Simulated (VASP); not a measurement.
Set up this calculation in VASP 6.6.1, as the native input.

```
Task                   : single point
Functional             : PBEsol
Potentials or basis    : VASP PAW PBE potentials, release 64 (Ni_sv_GW, O)
Cutoff                 : 700 eV
k mesh                 : 12 × 12 × 6
Occupations            : gaussian, width 0.05 eV
Spin                   : no spin polarisation
Dipole correction      : no
Further INCAR settings : ALGO = Normal; EDIFF = 1e-06; NBANDS = 22
```

The structure of NiO2 lies in POSCAR:

```
NiO2
1.0
    2.8624235356      0.0000000000      0.0000000000
   -1.4312117678      2.4789314982      0.0000000000
    0.0000000000      0.0000000000      4.7038205961
Ni O
1 2
Direct
    0.0000000000      0.0000000000      0.5000000000
    0.6666666667      0.3333333333      0.6499533987
    0.3333333333      0.6666666667      0.3500466013
```

This cell differs from its parent crystal: atoms shifted along a free coordinate, c/a of the conventional cell at fixed volume 1.6433.

The input as run:

INCAR

```
  ALGO = Normal
  EDIFF = 1E-6
  ENCUT = 700
  GGA = PS
  GGA_COMPAT = F
  ISIF = 2
  ISMEAR = 0
  LASPH = T
  LCHARG = F
  LREAL = F
  LWAVE = F
  NBANDS = 22
  NELM = 120
  PREC = Accurate
  SIGMA = 0.05
```

KPOINTS

```
k-points
0
Gamma
  12 12 6
```

Potentials or basis: VASP PAW PBE potentials, release 64 (Ni_sv_GW, O).

The run is started by

```sh
$ cat potpaw_PBE.64/Ni_sv_GW/POTCAR potpaw_PBE.64/O/POTCAR > POTCAR
$ mpirun -np 1 vasp_std > vasp.out
```

Results of the run:

```
Pressure               : 22.1 GPa
Largest force          : 3.804 eV/Å
Band gap on the k mesh : 0.70 eV (least direct gap 1.12 eV)
```

Caveat: the cell stands under pressure; the PAW data sets were made with another functional, which shifts forces and pressure a little; the run has no spin polarisation.

It took 86 s on 1 thread of Intel(R) Xeon(R) Platinum 8488C (Sapphire Rapids) (shared host), peak memory 0.27 GiB.
